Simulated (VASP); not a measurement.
Crystal: Ga2As5.

```xyz
7
Lattice="3.0870 1.7823 5.0564 -3.0870 1.7823 5.0564 0.0000 -3.5646 5.0564" Properties=species:S:1:pos:R:3 pbc="T T T"
Ga    0.0000    0.0000    7.5845
Ga    0.0000    0.0000    0.0000
As    0.0000   -1.7823    2.5282
As    1.5435    0.8911    2.5282
As   -1.5435    0.8911    2.5282
As    0.0000    0.0000    5.6285
As    0.0000    0.0000    9.5406
```

The cell was generated, and may not be a known phase.

| Property | Result |
| --- | --- |
| Program | VASP 6.6.1 |
| Task | relaxation of cell and atoms |
| Functional | PBE |
| Potentials or basis | VASP PAW PBE potentials, release 64 (Ga_d, As_d) |
| Cutoff | 510 eV |
| k mesh | 3 × 3 × 3 |
| Occupations | gaussian, width 0.2 eV |
| Spin | no spin polarisation |

At the start: pressure 5.9 GPa; volume 23.85 Å³/atom.

Question: How do energy, volume and symmetry change on relaxing?

Answer: Over 14 steps the energy falls by 639.5 meV/atom and the volume is 20.67 Å³/atom (-13.3 %); space group R-3m (No. 166, to 0.1 Å) before and after.

Step by step:
```
step  energy change (eV)  largest force (eV/Å)  pressure (GPa)  volume (Å³)
   1              0.0000                9.1881            5.86       166.92
   2             -2.8737                0.2848           -8.22       185.43
   3             -3.0224                0.6593           -6.65       177.80
   4             -3.8557                1.0625           -2.77       155.55
   5             -4.0048                1.2194            0.76       144.89
   6             -4.0057                1.2374            1.35       143.52
   7             -4.1601                0.9556            1.38       142.23
   8             -4.3035                0.2735            2.49       139.48
   9             -4.4138                0.2222           -1.27       147.95
  10             -4.4138                0.2212           -1.36       148.20
  11             -4.4720                0.1142           -0.66       146.90
  12             -4.4733                0.1063           -0.53       146.71
  13             -4.4734                0.1051           -0.48       146.64
  14             -4.4766                0.0363            0.34       144.66
```

Final structure:
```xyz
7
Lattice="2.8018 1.6176 5.3195 -2.8018 1.6176 5.3195 0.0000 -3.2353 5.3195" Properties=species:S:1:pos:R:3 pbc="T T T"
Ga    0.0000    0.0000    7.9793
Ga    0.0000    0.0000    0.0000
As    0.0000   -1.6176    2.6598
As    1.4009    0.8088    2.6598
As   -1.4009    0.8088    2.6598
As    0.0000    0.0000    5.1845
As    0.0000    0.0000   10.7741
```

Caveat: the k points lie up to 0.45 Å⁻¹ apart in the final cell, too coarse for converged energies and pressures of a metal; an odd number of electrons without spin polarisation forces a metal; a magnetic or distorted state may lie lower; the relaxation stopped at a loose force limit of 0.08 eV/Å, so its end isn't a converged minimum.

Time and hardware: the PBE cell relaxation behind this (7 atoms in its input) needed 19 min on one MPI rank of AMD EPYC 7R43 (Zen 3). The command was `mpirun -np 1 vasp_std > vasp.out`. The host was shared, so the time is rough.
